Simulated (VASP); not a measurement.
# SiO2 (P4_2/mnm) in VASP: single point with LDA

Aim: the single point of SiO2 with LDA.

All numbers are computed with VASP 6.6.1; they aren't measurements. Logs are shortened: lines on timing, memory, paths and dates and some standing lists are left out, and cuts for length are marked.

## Step 1: The cell of the first run

Symmetry: P4_2/mnm, No. 136, tetragonal system. Conventional cell: a = 4.155 Å, b = 4.155 Å, c = 2.661 Å, α = 90.00°, β = 90.00°, γ = 90.00°. Within 2.3 Å of Si (site symmetry mmm) lie 6 O at 1.75 to 1.80 Å. Within 2.3 Å of O (site symmetry m2m) lie 3 Si at 1.75 to 1.80 Å and 1 O at 2.28 Å.

## Step 2: Single point, LDA

The input, INCAR:

```
SYSTEM = SiO2
  ALGO = Normal
  EDIFF = 1E-6
  ENCUT = 600
  GGA_COMPAT = .False.
  ISIF = 2
  ISMEAR = 0
  LASPH = .True.
  LCHARG = .False.
  LREAL = .False.
  LWAVE = .False.
  NBANDS = 25
  NELM = 120
  PREC = Accurate
  SIGMA = 0.02
```

The input, KPOINTS:

```
k-points
0
Gamma
  6 6 8
  0 0 0
```

The input, POSCAR:

```
SiO2
1.0
    4.1549667428      0.0000000000      0.0000000000
    0.0000000000      4.1549667428      0.0000000000
    0.0000000000      0.0000000000      2.6613555789
Si O
2 4
Direct
    0.0000000000      0.0000000000      0.0000000000
    0.5000000000      0.5000000000      0.5000000000
    0.3055701908      0.3055701908      0.0000000000
    0.6944298092      0.6944298092      0.0000000000
    0.1944298092      0.8055701908      0.5000000000
    0.8055701908      0.1944298092      0.5000000000
```

Potentials or basis: VASP PAW LDA potentials, release 64 (Si, O).

Started as:

```bash
cat potpaw_LDA.64/Si/POTCAR potpaw_LDA.64/O/POTCAR > POTCAR
mpirun -np 1 vasp_std > vasp.out
```

OUTCAR:

```text
SYSTEM = SiO2
   EDIFF = 1E-6
   ENCUT = 600
   ISIF = 2
   ISMEAR = 0
   LASPH = .True.
   LREAL = .False.
   NELM = 120
   PREC = Accurate

 ion  position               nearest neighbor table
   1  0.000  0.000  0.000-   5 1.75   6 1.75   5 1.75   6 1.75   3 1.80   4 1.80
   2  0.500  0.500  0.500-   3 1.75   4 1.75   3 1.75   4 1.75   5 1.80   6 1.80
   3  0.306  0.306  0.000-   2 1.75   2 1.75   1 1.80
   4  0.694  0.694  0.000-   2 1.75   2 1.75   1 1.80
   5  0.194  0.806  0.500-   1 1.75   1 1.75   2 1.80
   6  0.806  0.194  0.500-   1 1.75   1 1.75   2 1.80

  LATTYP: Found a simple tetragonal cell.
 ALAT       =     4.1549667428
 C/A-ratio  =     0.6405239184

  Lattice vectors:

 A1 = (   4.1549667428,   0.0000000000,   0.0000000000)
 A2 = (   0.0000000000,   4.1549667428,   0.0000000000)
 A3 = (   0.0000000000,   0.0000000000,   2.6613555789)

Analysis of symmetry for initial positions (statically):
=====================================================================
 Subroutine PRICEL returns:
 Original cell was already a primitive cell.

 Routine SETGRP: Setting up the symmetry group for a
 simple tetragonal supercell.

 Subroutine GETGRP returns: Found 16 space group operations
 (whereof  8 operations were pure point group operations)
 out of a pool of 16 trial point group operations.

The static configuration has the point symmetry D_2h.
 The point group associated with its full space group is D_4h.

Analysis of symmetry for dynamics (positions and initial velocities):
=====================================================================
 Subroutine PRICEL returns:
 Original cell was already a primitive cell.

 Routine SETGRP: Setting up the symmetry group for a
 simple tetragonal supercell.

 Subroutine GETGRP returns: Found 16 space group operations
 (whereof  8 operations were pure point group operations)
 out of a pool of 16 trial point group operations.

The dynamic configuration has the point symmetry D_2h.
 The point group associated with its full space group is D_4h.

 Subroutine INISYM returns: Found 16 space group operations
 (whereof  8 operations are pure point group operations),
 and found     1 'primitive' translations

----------------------------------------------------------------------------------------

                                     Primitive cell

  volume of cell :      45.9450

  direct lattice vectors                    reciprocal lattice vectors
     4.154966743  0.000000000  0.000000000     0.240675813  0.000000000  0.000000000
     0.000000000  4.154966743  0.000000000     0.000000000  0.240675813  0.000000000
     0.000000000  0.000000000  2.661355579     0.000000000  0.000000000  0.375748362

  length of vectors
     4.154966743  4.154966743  2.661355579     0.240675813  0.240675813  0.375748362

  position of ions in fractional coordinates (direct lattice)
     0.000000000  0.000000000  0.000000000
     0.500000000  0.500000000  0.500000000
     0.305570191  0.305570191  0.000000000
     0.694429809  0.694429809  0.000000000
     0.194429809  0.805570191  0.500000000
     0.805570191  0.194429809  0.500000000

  ion indices of the primitive-cell ions
   primitive index   ion index
                 1           1
                 2           2
                 3           3
                 4           4
                 5           5
                 6           6

----------------------------------------------------------------------------------------

 KPOINTS: k-points

Automatic generation of k-mesh.
 Grid dimensions read from file:
 generate k-points for:    6    6    8

 Generating k-lattice:

  Cartesian coordinates                     Fractional coordinates (reciprocal lattice)
     0.040112636  0.000000000  0.000000000     0.166666667  0.000000000  0.000000000
     0.000000000  0.040112636  0.000000000     0.000000000  0.166666667  0.000000000
     0.000000000  0.000000000  0.046968545     0.000000000  0.000000000  0.125000000

  Length of vectors
     0.040112636  0.040112636  0.046968545

  Shift w.r.t. Gamma in fractional coordinates (k-lattice)
     0.000000000  0.000000000  0.000000000

 Subroutine IBZKPT returns following result:
 ===========================================

 Found     50 irreducible k-points:

 Following reciprocal coordinates:
            Coordinates               Weight
  0.000000  0.000000  0.000000      1.000000
  0.166667  0.000000  0.000000      4.000000
  0.333333  0.000000  0.000000      4.000000
  0.500000  0.000000  0.000000      2.000000
  0.166667  0.166667  0.000000      4.000000
  0.333333  0.166667  0.000000      8.000000
[... 16 lines left out ...]
  0.333333  0.000000  0.250000      8.000000
  0.500000  0.000000  0.250000      4.000000
 [... further k-points ...]
   k-points           NKPTS =     50   k-points in BZ     NKDIM =     50   number of bands    NBANDS=     25
   number of dos      NEDOS =    301   number of ions     NIONS =      6
   total plane-waves  NPLWV =  31104
   dimension x,y,z NGX =    36 NGY =   36 NGZ =   24
   dimension x,y,z NGXF=    72 NGYF=   72 NGZF=   48
   ions per type =               2   4
   NGX,Y,Z   is equivalent  to a cutoff of  14.40, 14.40, 14.99 a.u.
   NGXF,Y,Z  is equivalent  to a cutoff of  28.81, 28.81, 29.98 a.u.
 SYSTEM =  SiO2
   PREC   = accura    normal or accurate (medium, high low for compatibility)
   ISTART =      0    job   : 0-new  1-cont  2-samecut
   ICHARG =      2    charge: 1-file 2-atom 10-const
   ISPIN  =      1    spin polarized calculation?
   LNONCOLLINEAR =      F non collinear calculations
   LSORBIT =      F    spin-orbit coupling
   LASPH  =      T    aspherical Exc in radial PAW
   ENCUT  =  600.0 eV  44.10 Ry    6.64 a.u.   8.30  8.30  5.32*2*pi/ulx,y,z
   NELM   =    120;   NELMIN=  2; NELMDL= -5     # of ELM steps
   EDIFF  = 0.1E-05   stopping-criterion for ELM
   LREAL  =      F    real-space projection
   EDIFFG = 0.1E-04   stopping-criterion for IOM
   NSW    =      0    number of steps for IOM
   IBRION =     -1    ionic relax: 0-MD 1-quasi-New 2-CG
   NFREE  =      0    steps in history (QN), initial steepest desc. (CG)
   ISIF   =      2    stress and relaxation
   ISYM   =      2    0-nonsym 1-usesym 2-fastsym
   POTIM  = 0.5000    time-step for ionic-motion
   TEBEG  =    0.0;   TEEND  =   0.0 temperature during run
   PSTRESS=    0.0 pullay stress
   NELECT =      32.0000    total number of electrons
   NUPDOWN=      -1.0000    fix difference up-down
   EMIN   =  10.00;   EMAX   =-10.00  energy-range for DOS
   EFERMI =   0.00;   METHOD = LEGACY
   ISMEAR =     0;   SIGMA  =   0.02  broadening in eV -4-tet -1-fermi 0-gaus
   EFERMI_NEDOS =   21; number of points for ismear=-14 and -15
   IALGO  =     38    algorithm
   IMIX   =      4    mixing-type and parameters
     AMIX     =   0.40;   BMIX     =  1.00
     AMIX_MAG =   1.60;   BMIX_MAG =  1.00
  volume/ion in A,a.u.               =       7.66        51.68
  Fermi-wavevector in a.u.,A,eV,Ry     =   1.451149  2.742275 28.651623  2.105835
  Thomas-Fermi vector in A             =   2.568680
   LORBIT       =      0    0 simple, 1 ext, 2 COOP (PROOUT), +10 PAW based schemes
   GGA     = CA    functional components
   LHFCALC =     F    Hartree Fock is set to
   AEXX    =    0.0000 exact exchange contribution
   IVDW    =     0    specifies the selected vdW correction
   LEPSILON=     F    determine dielectric tensor
   LRPA    =     F    only Hartree local field effects (RPA)
 non-spin polarized calculation
 Gauss-broadening in eV      SIGMA  =   0.02
  energy-cutoff  :      600.00
  volume of cell :       45.94
 maximum number of plane-waves:      1556
 NGX is ok and might be reduce to    36
   NGX = 17   NGY = 17   NGZ = 11

 number of electron      31.9999998 magnetization

 Free energy of the ion-electron system (eV)
  ---------------------------------------------------
  ext. energy  EPLUGINS =         0.00000000
  ---------------------------------------------------
  free energy    TOTEN  =       -51.98635653 eV

  energy without entropy =      -51.98635653  energy(sigma->0) =      -51.98635653

 E-fermi :   8.4757     XC(G=0): -12.8028

 val. band max:        8.2947936513   @ k =   0.0000   0.0000   0.0000
 cond. band min:      14.1138090872   @ k =   0.0000   0.0000   0.0000
 fundamental gap:      5.8190154359
 Fermi energy:         8.4756785858

 k-point     1 :       0.0000    0.0000    0.0000
  band No.  band energies     occupation
      1     -14.2655      2.00000
      2     -10.4468      2.00000
      3     -10.4468      2.00000
      4     -10.1801      2.00000
      5      -2.7335      2.00000
      6       1.6976      2.00000
[... 17 lines left out ...]
     24      22.5619      0.00000
     25      23.9189      0.00000

 k-point     2 :       0.1667    0.0000    0.0000
  band No.  band energies     occupation
      1     -14.1145      2.00000
      2     -11.1502      2.00000
      3     -10.3678      2.00000
      4      -9.8024      2.00000
      5      -2.5455      2.00000
      6       0.9463      2.00000
[... 17 lines left out ...]
     24      21.9502      0.00000
     25      23.7233      0.00000

 k-point     3 :       0.3333    0.0000    0.0000
  band No.  band energies     occupation
      1     -13.6722      2.00000
      2     -12.0918      2.00000
      3     -10.1551      2.00000
      4      -9.7082      2.00000
      5      -2.0208      2.00000
      6      -0.1916      2.00000
[... 17 lines left out ...]
     24      22.0544      0.00000
     25      23.0848      0.00000

 k-point     4 :       0.5000    0.0000    0.0000
  band No.  band energies     occupation
      1     -12.9745      2.00000
      2     -12.9745      2.00000
      3      -9.8875      2.00000
      4      -9.8875      2.00000
      5      -1.2185      2.00000
      6      -1.2185      2.00000
[... 17 lines left out ...]
     24      21.6241      0.00000
     25      23.0682      0.00000

 k-point     5 :       0.1667    0.1667    0.0000
  band No.  band energies     occupation
      1     -13.9671      2.00000
      2     -11.3442      2.00000
      3     -10.5559      2.00000
      4      -9.6980      2.00000
      5      -2.3235      2.00000
      6       0.8729      2.00000
[... 17 lines left out ...]
     24      21.7532      0.00000
     25      23.8746      0.00000

 k-point     6 :       0.3333    0.1667    0.0000
  band No.  band energies     occupation
      1     -13.5376      2.00000
      2     -12.0550      2.00000
      3     -10.4345      2.00000
      4      -9.7952      2.00000
      5      -1.7314      2.00000
      6       0.0650      2.00000
[... 17 lines left out ...]
     24      21.8489      0.00000
     25      23.2382      0.00000
[... 393 lines left out ...]
 k-point    21 :       0.0000    0.0000    0.2500
  band No.  band energies     occupation
      1     -13.4356      2.00000
      2     -10.2056      2.00000
      3     -10.0478      2.00000
      4     -10.0478      2.00000
      5      -2.5097      2.00000
      6       1.3234      2.00000
[... 17 lines left out ...]
     24      22.2284      0.00000
     25      22.2335      0.00000

 k-point    22 :       0.1667    0.0000    0.2500
  band No.  band energies     occupation
      1     -13.2971      2.00000
      2     -10.7445      2.00000
      3      -9.9993      2.00000
      4      -9.7713      2.00000
      5      -2.2284      2.00000
      6       0.8180      2.00000
[... 17 lines left out ...]
     24      21.8394      0.00000
     25      22.1898      0.00000

 k-point    23 :       0.3333    0.0000    0.2500
  band No.  band energies     occupation
      1     -12.8949      2.00000
      2     -11.5100      2.00000
      3      -9.8755      2.00000
      4      -9.6724      2.00000
      5      -1.5041      2.00000
      6       0.2588      2.00000
[... 17 lines left out ...]
     24      20.9901      0.00000
     25      21.8704      0.00000

 k-point    24 :       0.5000    0.0000    0.2500
  band No.  band energies     occupation
      1     -12.2716      2.00000
      2     -12.2716      2.00000
      3      -9.7376      2.00000
      4      -9.7376      2.00000
      5      -0.5914      2.00000
      6      -0.5914      2.00000
[... 17 lines left out ...]
     24      20.9819      0.00000
     25      21.7990      0.00000

 [... further k-points ...]

------------------------ aborting loop because EDIFF is reached ----------------------------------------

  FORCE on cell =-STRESS in cart. coord.  units (eV):
  Direction    XX          YY          ZZ          XY          YZ          ZX
  --------------------------------------------------------------------------------------
  -------------------------------------------------------------------------------------
  Total        0.0894955      0.0894955      0.3534309      0.0000000      0.0000000      0.0000000
  in kB        3.1208567      3.1208567     12.3247213      0.0000000      0.0000000      0.0000000
  external PRESSURE =       6.1888116 kB  Pullay stress =       0.0000000 kB

 VOLUME and BASIS-vectors are now :
 -----------------------------------------------------------------------------
  energy-cutoff  :      600.00
  volume of cell :       45.94
      direct lattice vectors                 reciprocal lattice vectors
     4.154966743  0.000000000  0.000000000     0.240675813  0.000000000  0.000000000
     0.000000000  4.154966743  0.000000000     0.000000000  0.240675813  0.000000000
     0.000000000  0.000000000  2.661355579     0.000000000  0.000000000  0.375748362

 POSITION                                       TOTAL-FORCE (eV/Angst)
 -----------------------------------------------------------------------------------
      0.00000      0.00000      0.00000         0.000000     -0.000000      0.000000
      2.07748      2.07748      1.33068         0.000000     -0.000000      0.000000
      1.26963      1.26963      0.00000        -0.023890     -0.023890     -0.000000
      2.88533      2.88533      0.00000         0.023890      0.023890      0.000000
      0.80785      3.34712      1.33068         0.023890     -0.023890     -0.000000
      3.34712      0.80785      1.33068        -0.023890      0.023890      0.000000
 -----------------------------------------------------------------------------------
    total drift:                                0.000000      0.000000      0.000000

  FREE ENERGIE OF THE ION-ELECTRON SYSTEM (eV)
  ---------------------------------------------------
  free  energy   TOTEN  =       -51.9863565312 eV

  energy  without entropy=      -51.9863565312  energy(sigma->0) =      -51.98635653
```

It took 40 s on 1 thread of Intel Xeon (Emerald Rapids), shared host; peak memory 0.18 GiB.

Results:

| Item | Value |
| --- | --- |
| Free energy | -51.9864 eV |
| Pressure | 0.6 GPa |
| Largest force | 0.034 eV/Å |
| Band gap on the k mesh | 5.82 eV |

Forces in eV/Å, atoms in the order of the input:
```
Si   0.000  0.000  0.000
Si   0.000  0.000  0.000
O   -0.024 -0.024  0.000
O    0.024  0.024  0.000
O    0.024 -0.024  0.000
O   -0.024  0.024  0.000
```

Levels at points of the mesh, in eV from the valence-band top:
```csv
k point,band 13,band 14,band 15,band 16,band 17,band 18,band 19,band 20
"(0.00, 0.00, 0.00)",-2.56,-0.91,-0.91,0.00,5.82,6.44,8.37,8.37
"(0.50, 0.00, 0.00)",-2.76,-2.76,-1.09,-1.09,7.75,7.75,8.93,8.93
"(0.50, 0.50, 0.00)",-2.77,-2.77,-2.36,-2.36,7.40,7.40,9.94,9.94
"(0.00, 0.00, 0.50)",-3.25,-3.25,-2.77,-2.77,9.07,9.07,12.50,12.50
"(0.50, 0.00, 0.50)",-2.35,-2.35,-1.83,-1.83,8.71,8.71,9.87,9.87
"(0.50, 0.50, 0.50)",-1.80,-1.80,-1.61,-1.61,7.18,7.18,10.87,10.87
```
